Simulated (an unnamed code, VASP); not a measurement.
Al3Ru2: VASP beside the unnamed code

```
Al Ru
1.0
    -1.53890    1.53890    7.14310
     1.53890   -1.53890    7.14310
     1.53890    1.53890   -7.14310
Al Ru
3 2
Direct
  0.00000 0.00000 0.00000
  0.80618 0.80618 0.00000
  0.19382 0.19382 0.00000
  0.60587 0.60587 0.00000
  0.39413 0.39413 0.00000
```

Alike in both runs: task single point; functional r2SCAN; k mesh 12 × 12 × 12; occupations gaussian, width 0.1 eV; no spin polarisation.

```csv
,VASP,unnamed code
version,VASP 6.6.1,unnamed code
potentials or method,"VASP PAW PBE potentials, release 64 (Al, Ru_pv)","scalar-relativistic, plane waves, PAW"
plane-wave cutoff (eV),520,500
valence electrons in the cell,37,41
```

The unnamed code gave:

- gap on the k mesh at the Fermi level (eV): none
- pressure (GPa): -0.2
- traceless stress, the component that is largest in VASP (GPa): 0.26
- rms of the force components (eV/Å): 0.032

**Question.** What did VASP give for the same quantities?

**Answer.** gap on the k mesh at the Fermi level (eV): none; pressure (GPa): -0.2; traceless stress, the component that is largest in VASP (GPa): 0.19; rms of the force components (eV/Å): 0.038.

VASP's potentials were made for PBE, not for r2SCAN. Atom by atom the forces differ by 0.008 eV/Å (rms over components). A gap of «none» marks a metal or a gap that the smearing closes. The functional is the same, so the differences come from potentials, cutoffs and numerics. VASP's potentials hold 37 valence electrons a cell and the unnamed code's 41, so a difference there can come from the potentials and not from the codes.

Run times:

|  | VASP | unnamed code |
| --- | --- | --- |
| wall time | not given | 17 s |
| run on | 1 core | 1 thread |
| processor | Intel Xeon Platinum 8488C (Sapphire Rapids) | Intel Xeon 6975P-C (Granite Rapids) |
| launch command | `mpirun -np 1 vasp_std > vasp.out` | `dft run input.yaml --threads 1 --pin off --max-ram 2560MiB --backend cpu --events-out ev --progress --plain --runs-dir out` |

Each run was timed once on a shared host, so it is rough. A run may also have computed things that aren't shown. The unnamed code was a development build. These times show the scale of the cost.
